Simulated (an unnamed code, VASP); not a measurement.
# MgI2 in VASP and in the unnamed code

File POSCAR:

```
MgI2
1.0
    4.1566377955      0.0000000000      0.0000000000
   -2.0783188977      3.5997539252      0.0000000000
    0.0000000000      0.0000000000      6.8756120274
Mg I
1 2
Direct
    0.0000000000      0.0000000000      0.0000000000
    0.3333333333      0.6666666667      0.2425739793
    0.6666666667      0.3333333333      0.7574260207
```

File INCAR.step1:

```
SYSTEM = MgI2
PREC     = Accurate       ! precision mode
ENCUT    = 520            ! plane-wave cutoff, eV
EDIFF    = 1E-5           ! SCF threshold, eV
ISMEAR   = 0              ! smearing method
SIGMA    = 0.01           ! smearing width, eV
LREAL    = .FALSE.        ! projectors in reciprocal space
LASPH    = .TRUE.         ! aspherical terms in the spheres
NELM     = 100            ! most SCF steps
ALGO     = Normal         ! electronic algorithm
ISIF     = 2              ! what is computed and relaxed
LWAVE    = .TRUE.         ! write WAVECAR
GGA      = PE             ! functional
NBANDS   = 15             ! bands
```

The input INCAR.step2:

```
SYSTEM = MgI2
PREC     = Accurate       ! precision mode
ENCUT    = 520            ! plane-wave cutoff, eV
EDIFF    = 1E-6           ! SCF threshold, eV
ISMEAR   = 0              ! smearing method
SIGMA    = 0.01           ! smearing width, eV
LREAL    = .FALSE.        ! projectors in reciprocal space
LASPH    = .TRUE.         ! aspherical terms in the spheres
NELM     = 100            ! most SCF steps
ALGO     = Normal         ! electronic algorithm
ISIF     = 2              ! what is computed and relaxed
LWAVE    = .FALSE.        ! write WAVECAR
LCHARG   = .TRUE.         ! write CHGCAR
GGA      = PE             ! functional
LHFCALC  = .TRUE.         ! exact exchange
AEXX     = 0.4            ! exact-exchange fraction
HFSCREEN = 0.1            ! screening, 1/A
PRECFOCK = Normal       
LELF     = .TRUE.         ! ELF
LVHAR    = .TRUE.       
ISTART   = 1            
NBANDS   = 15             ! bands
```

The input KPOINTS:

```
regular mesh
0
G
  6 6 2
  0 0 0
```

Input for the unnamed code:

```yaml
crystal:
  lattice:
    - [4.1566377955, 0.0, 0.0]
    - [-2.0783188977, 3.5997539252, 0.0]
    - [0.0, 0.0, 6.8756120274]
  atoms:
    - { symbol: Mg, position: [0.0, 0.0, 0.0] }
    - { symbol: I, position: [0.3333333333, 0.6666666667, 0.2425739793] }
    - { symbol: I, position: [0.6666666667, 0.3333333333, 0.7574260207] }
kpoints:
  mp_grid: { grid: [6, 6, 2] }
hamiltonian:
  xc: { exchange: pbe, correlation: pbe, exx: { coeff: 0.4, omega: 0.1 } }
scf:
  occupations: { method: fixed }
  n_extra_bands: 4
output:
  forces: true
  stress: true
  eigenvalues: true
```

Alike in both runs: task single point; functional PBE-based screened hybrid with a share of 0.4 of exact exchange and HFSCREEN = 0.1; k mesh 6 × 6 × 2; no spin polarisation.

|  | VASP | unnamed code |
| --- | --- | --- |
| version | VASP 6.6.1 | unnamed code |
| potentials or method | VASP PAW PBE potentials, release 64 (Mg, I) | plane waves |
| plane-wave cutoff (eV) | 520 | 420 |
| occupations | gaussian, width 0.01 eV | fixed |
| valence electrons in the cell | 16 | 44 |

```csv
,VASP,unnamed code,unnamed code less VASP
gap on the k mesh at the Fermi level (eV),5.62,5.64,+0.020
pressure (GPa),-0.3,-0.1,+0.22
"traceless stress, the component that is largest in VASP (GPa)",0.08,0.10,+0.025
rms of the force components (eV/Å),0.099,0.087,-0.0122
```

VASP's potentials were made for PBE, not for PBE-based screened hybrid. Atom by atom the forces differ by 0.012 eV/Å (rms over components). VASP's potentials hold 16 valence electrons a cell and the unnamed code's 44, so a difference there can come from the potentials and not from the codes. The unnamed code's warnings: stress exchange threshold loose, stress scf threshold loose.

The k mesh is coarse, so the values compare programs but aren't converged. Neither program's run includes spin-orbit coupling.

How long it took:

|  | VASP | unnamed code |
| --- | --- | --- |
| wall time | not given | 33 s |
| run on | 1 core | 4 threads |
| processor | AMD EPYC 7R43 (Zen 3) | Arm Neoverse N1 |
| launch command | `mpirun -np 1 vasp_std > vasp.out` | `dft run input.yaml --threads 4 --pin off --max-ram 3686MiB --backend cpu --events-out ev --progress --plain --runs-dir out` |

Each run was timed once on a host shared with other jobs, which can slow it. A time includes anything else that the run computed. The unnamed code was a development build. These times show the scale of the cost.
